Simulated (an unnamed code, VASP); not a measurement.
# Two plane-wave programs on In

```xyz
4
Lattice="2.6143 -4.4560 0.0000 2.6143 4.4560 0.0000 0.0000 0.0000 5.2371" Properties=species:S:1:pos:R:3 pbc="T T T"
In    2.6143    3.0581    0.4172
In    2.6143   -1.3979    2.2013
In    2.6143   -3.0581    4.8199
In    2.6143    1.3979    3.0358
```

Alike in both runs: functional PBE; k mesh 10 × 10 × 10; occupations gaussian, width 0.1 eV; no spin polarisation.

The unnamed code relaxed the structure, and its values are those at the end. VASP's run is a single point on that final structure, the one shown.

```csv
,VASP,unnamed code
version,VASP 6.6.1,unnamed code
potentials or method,"VASP PAW PBE potentials, release 64 (In_d)","scalar-relativistic, plane waves, PAW"
plane-wave cutoff (eV),520,420
valence electrons in the cell,52,52
```

VASP gave:

```
gap on the k mesh at the Fermi level (eV) : none
pressure (GPa)                            : 0.1
```

**Question.** Estimate the unnamed code's values.

**Answer.** gap on the k mesh at the Fermi level (eV): none; pressure (GPa): 0.0.

A gap of «none» marks a metal or a gap that the smearing closes.
